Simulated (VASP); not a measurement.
Input of a VASP 6.6.1 run:

Contents of INCAR:

```
SYSTEM = Li
PREC = Accurate ; ENCUT = 520
EDIFF = 1E-6 ; ISMEAR = -1
SIGMA = 0.05 ; LREAL = .FALSE.
LASPH = .TRUE. ; NELM = 100
ALGO = Normal ; ISIF = 2
LWAVE = .FALSE. ; LCHARG = .FALSE.
GGA = PS ; NBANDS = 12
```

File KPOINTS:

```
regular mesh
0
G
  12 12 12
  0 0 0
```

Contents of POSCAR:

```
Li
1.0
    1.5556501629      0.8981550403      7.6135104842
   -1.5556501629      0.8981550403      7.6135104842
    0.0000000000     -1.7963100807      7.6135104842
Li
3
Direct
    0.0000000000      0.0000000000      0.0000000000
    0.2220000000      0.2220000000      0.2220000000
    0.7780000000      0.7780000000      0.7780000000
```

Potentials or basis: VASP PAW PBE potentials, release 64 (Li_sv).

Run with:

```console
$ cat potpaw_PBE.64/Li_sv/POTCAR > POTCAR
$ mpirun -np 1 vasp_std > vasp.out
```

Q: What does it give for the largest force?

A: 0.009 eV/Å.

Q: Predict the band gap on the k mesh.

A: Zero (an odd number of electrons rules out a gap without spin polarisation).

Forces in eV/Å, atoms in the order of the input:
```
Li   0.000  0.000  0.000
Li   0.000  0.000  0.009
Li   0.000  0.000 -0.009
```

Caveat: the PAW data sets were made with another functional, which shifts forces and pressure a little.

Time and hardware: a run of the PBEsol single point behind this (3 atoms in its input) needed 4.8 min on one MPI rank of Intel Xeon 6975P-C (Granite Rapids). The host was shared, so the time is rough.
